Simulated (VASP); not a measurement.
# GaN (P1) in VASP: single point with HSE06

Aim: the single point of GaN with HSE06.

Everything below comes from runs of VASP 6.6.1. Logs are shortened: lines on timing, memory, paths and dates and some standing lists are left out, and cuts for length are marked.

## Step 1: The cell of the first run

The typed cell holds 96 atoms: a = 9.548 Å, b = 11.025 Å, c = 10.371 Å, α = 90.00°, β = 90.00°, γ = 90.00°.

## Step 2: Single point, HSE06

File POSCAR:

```
GaN
1.0
    9.5482380000      0.0000000000      0.0000000000
    0.0000000000     11.0253550000      0.0000000000
    0.0000000000      0.0000000000     10.3712360000
Ga N
48 48
Direct
    0.1651510000      0.0837020000      0.2538910000
    0.1653160000      0.0802620000      0.7532660000
    0.9983770000      0.3367120000      0.2523250000
    0.9965260000      0.3381010000      0.7467090000
    0.4994090000      0.0855920000      0.2447560000
    0.4992850000      0.0890290000      0.7535500000
    0.3321940000      0.3337420000      0.2546410000
    0.3311000000      0.3325960000      0.7477370000
    0.1709470000      0.5850580000      0.2487950000
    0.1694570000      0.5863520000      0.7502710000
    0.0074640000      0.8342660000      0.2547070000
    0.0037770000      0.8327320000      0.7476060000
    0.8318310000      0.0839190000      0.2476700000
    0.8318300000      0.0782010000      0.7480530000
    0.6648860000      0.3317260000      0.2501690000
    0.6625410000      0.3312300000      0.7471780000
    0.4937790000      0.5803840000      0.2499940000
    0.5046430000      0.5818590000      0.7528720000
    0.3344210000      0.8304280000      0.2490480000
    0.3323780000      0.8343870000      0.7429500000
    0.8316220000      0.5817460000      0.2507240000
    0.8291950000      0.5841130000      0.7497160000
    0.6633830000      0.8264310000      0.2531570000
    0.6618650000      0.8328430000      0.7434680000
    0.9993200000      0.1643290000      0.5001590000
    0.0000870000      0.1726290000      0.0017780000
    0.3425850000      0.1654150000      0.4991860000
    0.3279250000      0.1686610000      0.9977450000
    0.1567590000      0.4125040000      0.5016480000
    0.1657950000      0.4126960000      0.9965050000
    0.0028240000      0.6614440000      0.4978580000
    0.9978820000      0.6598220000      0.0047130000
    0.6629960000      0.1667130000      0.5016150000
    0.6687900000      0.1658680000      0.0001060000
    0.4935410000      0.4164030000      0.4983360000
    0.5011310000      0.4156800000      0.9993500000
    0.3321470000      0.6567130000      0.4991310000
    0.3346870000      0.6652300000      0.0029920000
    0.1679990000      0.9116460000      0.5027150000
    0.1729480000      0.9124600000      0.9948440000
    0.8342450000      0.4162560000      0.4987410000
    0.8442520000      0.4176140000      0.0022300000
    0.6649940000      0.6699510000      0.4951000000
    0.6688740000      0.6672900000      0.9998430000
    0.4969020000      0.9144010000      0.5052730000
    0.4985530000      0.9124030000      0.0007970000
    0.8380380000      0.9179980000      0.4985890000
    0.8308220000      0.9194290000      0.0032060000
    0.9974540000      0.1728630000      0.1851910000
    0.9983780000      0.1636810000      0.6899710000
    0.3373510000      0.1633370000      0.1846240000
    0.3399960000      0.1672230000      0.6937280000
    0.1700560000      0.4168790000      0.1918610000
    0.1704720000      0.4197640000      0.6926760000
    0.9990100000      0.6689670000      0.1834350000
    0.9991960000      0.6710390000      0.6858340000
    0.6709120000      0.1668660000      0.1914140000
    0.6726370000      0.1668590000      0.6850360000
    0.5002070000      0.4131370000      0.1898280000
    0.5032970000      0.4174960000      0.6858560000
    0.3350970000      0.6656260000      0.1887940000
    0.3317080000      0.6662110000      0.6837860000
    0.1718970000      0.9163380000      0.1846630000
    0.1680120000      0.9137560000      0.6889190000
    0.8380140000      0.4148180000      0.1921570000
    0.8314960000      0.4162140000      0.6849000000
    0.6649270000      0.6643750000      0.1938170000
    0.6671080000      0.6666980000      0.6888030000
    0.5079540000      0.9143310000      0.1863250000
    0.5031760000      0.9218820000      0.6850060000
    0.8345480000      0.9131250000      0.1872660000
    0.8329060000      0.9158750000      0.6952130000
    0.1666970000      0.0858650000      0.4381140000
    0.1721720000      0.0878680000      0.9392050000
    0.9990980000      0.3328100000      0.4354170000
    0.9957850000      0.3304920000      0.9309300000
    0.4975980000      0.0780360000      0.4433990000
    0.5009590000      0.0825420000      0.9416030000
    0.3367180000      0.3283090000      0.4389780000
    0.3317090000      0.3332140000      0.9423400000
    0.1667170000      0.5830990000      0.4318410000
    0.1589540000      0.5783810000      0.9382410000
    0.9889380000      0.8356160000      0.4299500000
    0.0038080000      0.8295200000      0.9361870000
    0.8331300000      0.0876550000      0.4399980000
    0.8321610000      0.0869320000      0.9383940000
    0.6690730000      0.3309890000      0.4450590000
    0.6746560000      0.3374240000      0.9416510000
    0.5013800000      0.5824450000      0.4275630000
    0.4934910000      0.5800320000      0.9377190000
    0.3317960000      0.8342140000      0.4308170000
    0.3372300000      0.8270480000      0.9369190000
    0.8339920000      0.5862450000      0.4367840000
    0.8326040000      0.5902560000      0.9423810000
    0.6725550000      0.8347340000      0.4339330000
    0.6626080000      0.8261260000      0.9317450000
```

File INCAR.step1:

```
ALGO     = Normal         # electronic algorithm
EDIFF    = 1E-5           # SCF threshold, eV
ENCUT    = 520            # plane-wave cutoff, eV
GGA      = PE             # functional
ISIF     = 2              # what is computed and relaxed
ISMEAR   = -1             # smearing method
LASPH    = True           # aspherical terms in the spheres
LREAL    = Auto         
LWAVE    = True           # write WAVECAR
NBANDS   = 486            # bands
NCORE    = 2            
NELM     = 60             # most SCF steps
PREC     = Accurate       # precision mode
SIGMA    = 0.05           # smearing width, eV
```

File INCAR.step2:

```
ALGO     = Normal         # electronic algorithm
EDIFF    = 1E-6           # SCF threshold, eV
ENCUT    = 520            # plane-wave cutoff, eV
GGA      = PE             # functional
HFSCREEN = 0.2079         # screening, 1/A
ISIF     = 2              # what is computed and relaxed
ISMEAR   = -1             # smearing method
ISTART   = 1            
LASPH    = True           # aspherical terms in the spheres
LCHARG   = True           # write CHGCAR
LELF     = True           # ELF
LHFCALC  = True           # exact exchange
LREAL    = Auto         
LVHAR    = True         
LWAVE    = False          # write WAVECAR
NBANDS   = 486            # bands
NELM     = 60             # most SCF steps
PREC     = Accurate       # precision mode
PRECFOCK = Fast         
SIGMA    = 0.05           # smearing width, eV
```

File KPOINTS:

```
k-points
0
Gamma
  1 1 1
```

Potentials or basis: VASP PAW PBE potentials, release 64 (Ga_d, N).

Command:

```bash
$ cat potpaw_PBE.64/Ga_d/POTCAR potpaw_PBE.64/N/POTCAR > POTCAR
$ cp INCAR.step1 INCAR
$ mpirun -np 8 vasp_gam > vasp.out
$ cp INCAR.step2 INCAR
$ mpirun -np 8 vasp_gam > vasp.out
```

OUTCAR:

```text
EDIFF = 1E-6
   ENCUT = 520
   GGA = PE
   HFSCREEN = 0.2079
   ISIF = 2
   ISMEAR = -1
   ISTART = 1
   LASPH = True
   LHFCALC = True
   LREAL = Auto
   NELM = 60
   PREC = Accurate
   PRECFOCK = Fast

 ion  position               nearest neighbor table
   1  0.165  0.084  0.254-  73 1.91  63 1.98  51 2.00  49 2.01
   2  0.165  0.080  0.753-  74 1.93  64 1.95  50 1.95  52 2.02
   3  0.998  0.337  0.252-  65 1.86  75 1.90  49 1.94  53 1.97
   4  0.997  0.338  0.747-  66 1.91  76 1.91  54 1.97  50 2.01
   5  0.499  0.086  0.245-  51 1.88  57 1.95  69 1.98  77 2.06
   6  0.499  0.089  0.754-  52 1.86  78 1.95  70 1.98  58 2.00
[... 88 lines left out ...]
  95  0.673  0.835  0.434-  23 1.88  43 1.93  47 1.95  45 2.03
  96  0.663  0.826  0.932-  44 1.89  24 1.95  46 1.97  48 2.05

  LATTYP: Found a simple orthorhombic cell.
 ALAT       =     9.5482380000
 B/A-ratio  =     1.0861937040
 C/A-ratio  =     1.1547004798

  Lattice vectors:

 A1 = (  -9.5482380000,   0.0000000000,   0.0000000000)
 A2 = (   0.0000000000,   0.0000000000,  10.3712360000)
 A3 = (   0.0000000000,  11.0253550000,   0.0000000000)

Analysis of symmetry for initial positions (statically):
=====================================================================
 Subroutine PRICEL returns:
 Original cell was already a primitive cell.

 Routine SETGRP: Setting up the symmetry group for a
 simple orthorhombic supercell.

 Subroutine GETGRP returns: Found  1 space group operations
 (whereof  1 operations were pure point group operations)
 out of a pool of  8 trial point group operations.

The static configuration has the point symmetry C_1 .

Analysis of symmetry for dynamics (positions and initial velocities):
=====================================================================
 Subroutine PRICEL returns:
 Original cell was already a primitive cell.

 Routine SETGRP: Setting up the symmetry group for a
 simple orthorhombic supercell.

 Subroutine GETGRP returns: Found  1 space group operations
 (whereof  1 operations were pure point group operations)
 out of a pool of  8 trial point group operations.

The dynamic configuration has the point symmetry C_1 .

 Subroutine INISYM returns: Found  1 space group operations
 (whereof  1 operations are pure point group operations),
 and found     1 'primitive' translations

----------------------------------------------------------------------------------------

                                     Primitive cell

  volume of cell :    1091.8082
[... 250 lines left out ...]
   LASPH  =      T    aspherical Exc in radial PAW
   ENCUT  =  520.0 eV  38.22 Ry    6.18 a.u.  17.75 20.50 19.28*2*pi/ulx,y,z
   NELM   =     60;   NELMIN=  2; NELMDL=  0     # of ELM steps
   EDIFF  = 0.1E-05   stopping-criterion for ELM
   LREAL  =      T    real-space projection
   EDIFFG = 0.1E-04   stopping-criterion for IOM
   NSW    =      0    number of steps for IOM
   IBRION =     -1    ionic relax: 0-MD 1-quasi-New 2-CG
   NFREE  =      0    steps in history (QN), initial steepest desc. (CG)
   ISIF   =      2    stress and relaxation
   ISYM   =      3    0-nonsym 1-usesym 2-fastsym
   POTIM  = 0.5000    time-step for ionic-motion
   TEBEG  =    0.0;   TEEND  =   0.0 temperature during run
   PSTRESS=    0.0 pullay stress
   NELECT =     864.0000    total number of electrons
   NUPDOWN=      -1.0000    fix difference up-down
   EMIN   =  10.00;   EMAX   =-10.00  energy-range for DOS
   EFERMI =   0.00;   METHOD = LEGACY
   ISMEAR =    -1;   SIGMA  =   0.05  broadening in eV -4-tet -1-fermi 0-gaus
   EFERMI_NEDOS =   21; number of points for ismear=-14 and -15
   IALGO  =     38    algorithm
   IMIX   =      1    mixing-type and parameters
     AMIX     =   0.40;   BMIX     =  1.00
     AMIX_MAG =   1.60;   BMIX_MAG =  1.00
  volume/ion in A,a.u.               =      11.37        76.75
  Fermi-wavevector in a.u.,A,eV,Ry     =   1.514249  2.861516 31.197480  2.292950
  Thomas-Fermi vector in A             =   2.623932
   LORBIT       =      0    0 simple, 1 ext, 2 COOP (PROOUT), +10 PAW based schemes
   GGA     = PE    functional components
   LHFCALC =     T    Hartree Fock is set to
   PRECFOCK=fast      Normal, Fast or Accurate (Low or Medium for compatibility)
   ENCUT4O =  -1.0   cutoff for four orbital integrals eV
   NKREDX  =     1    reduce k-point grid by
   NKREDY  =     1    reduce k-point grid by
   NKREDZ  =     1    reduce k-point grid by
   AEXX    =    0.2500 exact exchange contribution
   HFSCREEN=    0.2079 screening length (either q_TF or 0.3 A-1)
   HFSCREENC=   0.2079 screening length for correlation (either q_TF or 0.3 A-1)
   ENCUTFOCK=  -1.0 apply spherical cutoff to Coloumb kernel
   IVDW    =     0    specifies the selected vdW correction
   LEPSILON=     F    determine dielectric tensor
   LRPA    =     F    only Hartree local field effects (RPA)
 non-spin polarized calculation
  energy-cutoff  :      520.00
  volume of cell :     1091.81
 maximum number of plane-waves:     14701
 NGX is ok and might be reduce to    70

 number of electron     863.9999976 magnetization

 Free energy of the ion-electron system (eV)
  ---------------------------------------------------
  ext. energy  EPLUGINS =         0.00000000
  ---------------------------------------------------
  free energy    TOTEN  =      -703.04813957 eV

  energy without entropy =     -703.04813957  energy(sigma->0) =     -703.04813957

 E-fermi :   5.8656     XC(G=0):  -9.5759

 val. band max:        4.6299333065   @ k =   0.0000   0.0000   0.0000
 cond. band min:       7.7613200099   @ k =   0.0000   0.0000   0.0000
 fundamental gap:      3.1313867033
 Fermi energy:         5.8656044753

 k-point     1 :       0.0000    0.0000    0.0000
  band No.  band energies     occupation
      1     -13.1085      2.00000
      2     -12.8812      2.00000
      3     -12.7994      2.00000
      4     -12.7300      2.00000
      5     -12.6978      2.00000
      6     -12.6824      2.00000
[... 436 lines left out ...]
    443      10.6522      0.00000
    444      10.6755      0.00000
 [bands above 444 left out]

------------------------ aborting loop because EDIFF is reached ----------------------------------------

  FORCE on cell =-STRESS in cart. coord.  units (eV):
  Direction    XX          YY          ZZ          XY          YZ          ZX
  --------------------------------------------------------------------------------------
  -------------------------------------------------------------------------------------
  Total       12.4228571     -1.2306029      3.2520940     -7.1885411      1.6373086      2.9169578
  in kB       18.2299609     -1.8058522      4.7722956    -10.5488474      2.4026736      4.2804989
  external PRESSURE =       7.0654681 kB  Pullay stress =       0.0000000 kB

 VOLUME and BASIS-vectors are now :
 -----------------------------------------------------------------------------
  energy-cutoff  :      520.00
  volume of cell :     1091.81
      direct lattice vectors                 reciprocal lattice vectors
     9.548238000  0.000000000  0.000000000     0.104731365  0.000000000  0.000000000
     0.000000000 11.025355000  0.000000000     0.000000000  0.090700027  0.000000000
     0.000000000  0.000000000 10.371236000     0.000000000  0.000000000  0.096420523

 POSITION                                       TOTAL-FORCE (eV/Angst)
 -----------------------------------------------------------------------------------
      1.57690      0.92284      2.63316         0.315247      0.003687     -1.111030
      1.57848      0.88492      7.81230         0.199748      0.863118     -0.386744
      9.53274      3.71237      2.61692         0.948472     -0.480406     -0.384830
      9.51507      3.72768      7.74430         0.247145     -1.068292     -0.103061
      4.76848      0.94368      2.53842         0.604162     -1.066530      0.732879
      4.76729      0.98158      7.81524         1.289979     -0.777367      0.189927
[... 88 lines left out ...]
      6.42172      9.20324      4.50042        -1.162857      0.063439      1.574178
      6.32674      9.10833      9.66335         0.323210      1.332119      0.531237
 -----------------------------------------------------------------------------------
    total drift:                               -0.060723      0.018005      0.027574

  FREE ENERGIE OF THE ION-ELECTRON SYSTEM (eV)
  ---------------------------------------------------
  free  energy   TOTEN  =      -703.0481395747 eV

  energy  without entropy=     -703.0481395747  energy(sigma->0) =     -703.04813957
```

It took 27 min on 8 MPI ranks of AMD EPYC 7R13 (Zen 3), shared host; peak memory 0.67 GiB.

Results:

| Quantity | Value |
| --- | --- |
| Free energy | -703.0481 eV |
| Pressure | 0.7 GPa |
| Largest force | 3.534 eV/Å |
| Band gap on the k mesh | 3.13 eV |

Forces in eV/Å, atoms in the order of the input:
```
Ga   0.315  0.004 -1.111
Ga   0.200  0.863 -0.387
Ga   0.948 -0.480 -0.385
Ga   0.247 -1.068 -0.103
Ga   0.604 -1.067  0.733
Ga   1.290 -0.777  0.190
Ga   0.267 -0.797 -1.025
Ga   0.735  0.234  0.766
Ga  -1.148 -0.305 -0.822
Ga  -0.821  0.041  0.390
Ga  -0.847  0.012 -2.505
Ga  -1.051 -0.079  1.133
Ga   0.601 -0.712  0.476
Ga   0.233  0.961  0.687
Ga   0.560  0.170  0.550
Ga   1.091  0.078  0.613
Ga   1.204 -0.228 -1.265
Ga  -0.727  0.172 -0.414
Ga   0.490  0.978 -0.624
Ga   1.083 -0.530  0.973
Ga   0.435  0.413 -0.230
Ga   0.899  0.033  0.178
Ga   1.028  1.070 -0.840
Ga   0.776  0.040  0.988
Ga   0.082  0.238  0.323
Ga  -0.106 -1.359 -0.603
Ga  -1.449 -0.326  0.694
Ga   1.683 -0.124  0.651
Ga   1.617  0.442 -0.085
Ga  -0.120  0.399  0.637
Ga  -0.738  1.158  0.045
Ga   0.553  1.767 -1.046
Ga   0.466 -0.456 -0.426
Ga  -0.295  0.595  0.158
Ga   1.561  0.143  0.026
Ga   0.185 -0.310  0.313
Ga   0.434  1.313 -0.533
Ga  -0.852 -0.505 -0.616
Ga  -0.574  0.779 -1.167
Ga  -0.970  0.435  0.486
Ga  -0.525  0.353 -0.095
Ga  -1.490  0.481 -0.007
Ga   0.398 -0.442  0.319
Ga  -0.976 -0.186  0.662
Ga   0.601 -0.065 -1.737
Ga   0.759  0.308 -0.350
Ga  -1.294  0.708  0.598
Ga   0.480 -0.854 -0.930
N    0.571 -0.733  0.791
N    0.606  0.520 -0.260
N   -1.110  0.825  0.709
N   -1.529  0.027 -0.990
N   -0.540 -0.008 -0.646
N   -0.926 -0.288 -1.087
N    0.440 -0.607  1.847
N    0.234 -1.264 -0.247
N   -0.927  0.114 -0.518
N   -1.066 -0.155  0.934
N   -0.173  0.309 -0.180
N   -1.001  0.001  0.223
N   -0.278  0.140 -0.337
N    0.848  0.016  0.298
N   -0.230  0.151  0.312
N   -0.003  0.706 -0.437
N   -0.998  0.558 -0.576
N    0.072  0.587  0.415
N   -0.251 -0.622 -1.043
N   -0.575 -0.090 -0.900
N   -1.187  0.186  0.322
N   -0.997 -0.464  0.913
N   -0.042  0.423  0.518
N    0.241 -0.587 -1.533
N    0.337 -0.620  0.673
N   -1.624 -1.285 -0.345
N   -0.180 -0.224  0.885
N    1.074  0.810  0.659
N    0.878  0.380 -1.262
N   -0.181  0.066 -0.230
N   -1.172  0.794  0.382
N    0.487  0.142 -1.046
N   -0.058 -0.747  1.021
N    1.229  0.340 -0.005
N    2.569 -0.922  2.245
N   -0.235  0.550  0.191
N   -0.176 -0.703 -0.439
N    0.523 -0.650 -0.033
N   -0.863  0.669 -1.129
N   -0.903 -0.424 -0.539
N   -0.429 -0.110  2.376
N    1.013  0.237  0.268
N    0.106 -0.934  1.700
N   -0.364  0.549 -0.695
N   -0.108 -0.742  0.345
N   -0.104 -1.833 -0.939
N   -1.163  0.063  1.574
N    0.323  1.332  0.531
```

Stress tensor (GPa, compression positive):
```
 1.82 -1.05  0.43
-1.05 -0.18  0.24
 0.43  0.24  0.48
```

Caveat: the k points lie up to 0.66 Å⁻¹ apart; the PAW data sets were made with another functional, which shifts forces and pressure a little. A k mesh can miss the band edges.
